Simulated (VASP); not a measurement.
# SnO2 in VASP: single point with PBE+D3(BJ)

Aim: the single point of SnO2 with PBE+D3(BJ).

All numbers are computed with VASP 6.6.1; they aren't measurements. Logs are shortened: lines on timing, memory, paths and dates and some standing lists are left out, and cuts for length are marked.

## 1. The cell of the first run

The cell holds a slab with vacuum, 3 atoms: a = 3.090 Å, b = 3.090 Å, c = 22.421 Å, α = 90.00°, β = 90.00°, γ = 120.00°.

## 2. Single point, PBE+D3(BJ)

The input, INCAR:

```
SYSTEM = SnO2
PREC = Accurate
ENCUT = 1000
EDIFF = 1E-6
ISMEAR = 0
SIGMA = 0.05
LREAL = .FALSE.
LASPH = .TRUE.
NELM = 120
ALGO = Normal
ISIF = 2
LWAVE = .FALSE.
LCHARG = .FALSE.
LDIPOL = .TRUE.
IDIPOL = 3
DIPOL = 0.5 0.5 0.256
GGA = PE
IVDW = 12
NBANDS = 20
GGA_COMPAT = .FALSE.
NELMDL = -8
```

The input, KPOINTS:

```
regular mesh
0
G
  9 9 1
  0 0 0
```

The input, POSCAR:

```
SnO2
1.0
    3.0899080686      0.0000000000      0.0000000000
   -1.5449540343      2.6759388827      0.0000000000
    0.0000000000      0.0000000000     22.4214607360
Sn O
1 2
Direct
    0.0000000000      0.0000000000      0.2555750159
    0.3333333333      0.6666666667      0.3104494596
    0.3333333333      0.6666666667      0.2007005722
```

Potentials or basis: VASP PAW PBE potentials, release 64 (Sn_d, O_h).

Run with:

```
> cat potpaw_PBE.64/Sn_d/POTCAR potpaw_PBE.64/O_h/POTCAR > POTCAR
> mpirun -np 1 vasp_std > vasp.out
```

OUTCAR:

```text
SYSTEM = SnO2
   PREC = Accurate
   ENCUT = 1000
   EDIFF = 1E-6
   ISMEAR = 0
   LREAL = .FALSE.
   LASPH = .TRUE.
   NELM = 120
   ISIF = 2
   GGA = PE
   IVDW = 12
   NELMDL = -8
 IVDW          = 12

 ion  position               nearest neighbor table
   1  0.000  0.000  0.256-   2 2.17   3 2.17   2 2.17   3 2.17   2 2.17   3 2.17
   2  0.333  0.667  0.310-   1 2.17   1 2.17   1 2.17
   3  0.333  0.667  0.201-   1 2.17   1 2.17   1 2.17

  LATTYP: Found a hexagonal cell.
 ALAT       =     3.0899080686
 C/A-ratio  =     7.2563520461

  Lattice vectors:

 A1 = (   3.0899080686,   0.0000000000,   0.0000000000)
 A2 = (  -1.5449540343,   2.6759388827,   0.0000000000)
 A3 = (   0.0000000000,   0.0000000000,  22.4214607360)

Analysis of symmetry for initial positions (statically):
=====================================================================
 Subroutine PRICEL returns:
 Original cell was already a primitive cell.

 Routine SETGRP: Setting up the symmetry group for a
 hexagonal supercell.

 Subroutine GETGRP returns: Found 12 space group operations
 (whereof  6 operations were pure point group operations)
 out of a pool of 24 trial point group operations.

The static configuration has the point symmetry C_3v.
 The point group associated with its full space group is D_3h.

Analysis of symmetry for dynamics (positions and initial velocities):
=====================================================================
 Subroutine PRICEL returns:
 Original cell was already a primitive cell.

 Routine SETGRP: Setting up the symmetry group for a
 hexagonal supercell.

 Subroutine GETGRP returns: Found 12 space group operations
 (whereof  6 operations were pure point group operations)
 out of a pool of 24 trial point group operations.

The dynamic configuration has the point symmetry C_3v.
 The point group associated with its full space group is D_3h.

 Subroutine INISYM returns: Found 12 space group operations
 (whereof  6 operations are pure point group operations),
 and found     1 'primitive' translations

----------------------------------------------------------------------------------------

                                     Primitive cell

  volume of cell :     185.3897

  direct lattice vectors                    reciprocal lattice vectors
     3.089908069  0.000000000  0.000000000     0.323634224  0.186850306  0.000000000
    -1.544954034  2.675938883  0.000000000     0.000000000  0.373700613  0.000000000
     0.000000000  0.000000000 22.421460736     0.000000000  0.000000000  0.044600127
[... 78 lines left out ...]
   NFREE  =      0    steps in history (QN), initial steepest desc. (CG)
   ISIF   =      2    stress and relaxation
   ISYM   =      2    0-nonsym 1-usesym 2-fastsym
   POTIM  = 0.5000    time-step for ionic-motion
   TEBEG  =    0.0;   TEEND  =   0.0 temperature during run
   PSTRESS=    0.0 pullay stress
   NELECT =      26.0000    total number of electrons
   NUPDOWN=      -1.0000    fix difference up-down
   EMIN   =  10.00;   EMAX   =-10.00  energy-range for DOS
   EFERMI =   0.00;   METHOD = LEGACY
   ISMEAR =     0;   SIGMA  =   0.05  broadening in eV -4-tet -1-fermi 0-gaus
   EFERMI_NEDOS =   21; number of points for ismear=-14 and -15
   IALGO  =     38    algorithm
   IMIX   =      4    mixing-type and parameters
     AMIX     =   0.40;   BMIX     =  1.00
     AMIX_MAG =   1.60;   BMIX_MAG =  1.00
  volume/ion in A,a.u.               =      61.80       417.02
  Fermi-wavevector in a.u.,A,eV,Ry     =   0.850558  1.607322  9.843126  0.723449
  Thomas-Fermi vector in A             =   1.966554
   LORBIT       =      0    0 simple, 1 ext, 2 COOP (PROOUT), +10 PAW based schemes
   GGA     = PE    functional components
   LHFCALC =     F    Hartree Fock is set to
   AEXX    =    0.0000 exact exchange contribution
   IVDW    =    12    specifies the selected vdW correction
   LEPSILON=     F    determine dielectric tensor
   LRPA    =     F    only Hartree local field effects (RPA)
 non-spin polarized calculation
 Gauss-broadening in eV      SIGMA  =   0.05
  energy-cutoff  :     1000.00
  volume of cell :      185.39
 maximum number of plane-waves:     13362
 NGX is ok and might be reduce to    32
   NGX = 15   NGY = 15   NGZ =115

 number of electron      26.0000001 magnetization

 dipolmoment           0.000000      0.000000     -0.000002 electrons x Angstroem

 Free energy of the ion-electron system (eV)
  ---------------------------------------------------
  ext. energy  EPLUGINS =         0.00000000
  ---------------------------------------------------
  free energy    TOTEN  =       -16.76109452 eV

  energy without entropy =      -16.76109452  energy(sigma->0) =      -16.76109452

 E-fermi :  -5.2244     XC(G=0):  -2.7212

 val. band max:       -5.5386675329   @ k =   0.3333   0.3333   0.0000
 cond. band min:      -4.8523771971   @ k =   0.0000   0.0000   0.0000
 fundamental gap:      0.6862903358
 Fermi energy:        -5.2244392774

 k-point     1 :       0.0000    0.0000    0.0000
  band No.  band energies     occupation
      1     -26.2765      2.00000
      2     -26.2765      2.00000
      3     -26.2120      2.00000
      4     -25.9504      2.00000
      5     -25.9504      2.00000
      6     -24.0334      2.00000
[... 265 lines left out ...]
     19       7.5772      0.00000
     20       8.0472      0.00000

------------------------ aborting loop because EDIFF is reached ----------------------------------------

 vacuum level on the upper side and lower side of the slab       (xc-potential included)        -0.160        -0.160

 Edisp (eV)   -0.37261

 E8    (eV) :    -0.1570

  FORCE on cell =-STRESS in cart. coord.  units (eV):
  Direction    XX          YY          ZZ          XY          YZ          ZX
  --------------------------------------------------------------------------------------
  -------------------------------------------------------------------------------------
  Total       0.14615     0.14615     0.13726     0.00000     0.00000     0.00000
  in kB       1.26307     1.26307     1.18626     0.00000     0.00000     0.00000
  external pressure =        1.24 kB  Pullay stress =        0.00 kB

 VOLUME and BASIS-vectors are now :
 -----------------------------------------------------------------------------
  energy-cutoff  :     1000.00
  volume of cell :      185.39
      direct lattice vectors                 reciprocal lattice vectors
     3.089908069  0.000000000  0.000000000     0.323634224  0.186850306  0.000000000
    -1.544954034  2.675938883  0.000000000     0.000000000  0.373700613  0.000000000
     0.000000000  0.000000000 22.421460736     0.000000000  0.000000000  0.044600127

 POSITION                                       TOTAL-FORCE (eV/Angst)
 -----------------------------------------------------------------------------------
      0.00000      0.00000      5.73037        -0.000000      0.000000     -0.000000
     -0.00000      1.78396      6.96073         0.000000      0.000000      0.059249
     -0.00000      1.78396      4.50000        -0.000000     -0.000000     -0.059249
 -----------------------------------------------------------------------------------
    total drift:                                0.000001     -0.000001     -0.000026

  FREE ENERGIE OF THE ION-ELECTRON SYSTEM (eV)
  ---------------------------------------------------
  free  energy   TOTEN  =       -17.1337003665 eV

  energy  without entropy=      -17.1337003665  energy(sigma->0) =      -17.13370037

 vacuum level on the upper side and lower side of the slab         2.810         2.810
```

Run time: 2.6 min. Hardware: 1 thread of Intel Xeon Platinum 8259CL at 2.50GHz (Skylake/Cascade Lake), shared host; peak memory 0.55 GiB.

Results:

```yaml
Free_energy: -17.1337 eV
Largest_force: 0.059 eV/Å
Band_gap_on_the_k_mesh: 0.69 eV (least direct gap 1.38 eV)
Dispersion_energy_per_atom: -0.124 eV
```

Forces in eV/Å, atoms in the order of the input:
```
Sn   0.000  0.000  0.000
O    0.000  0.000  0.059
O    0.000  0.000 -0.059
```

Levels at points of the mesh, in eV from the valence-band top:
| k point | band 9 | band 10 | band 11 | band 12 | band 13 | band 14 | band 15 | band 16 | band 17 | band 18 |
| --- | --- | --- | --- | --- | --- | --- | --- | --- | --- | --- |
| (0.00, 0.00, 0.00) | -1.35 | -1.35 | -0.80 | -0.80 | -0.69 | 0.69 | 5.76 | 8.12 | 8.40 | 8.69 |

Caveat: semilocal functionals underestimate gaps, and a narrow one can read as zero; spin-orbit coupling is left out, which moves the levels of the heavy elements.
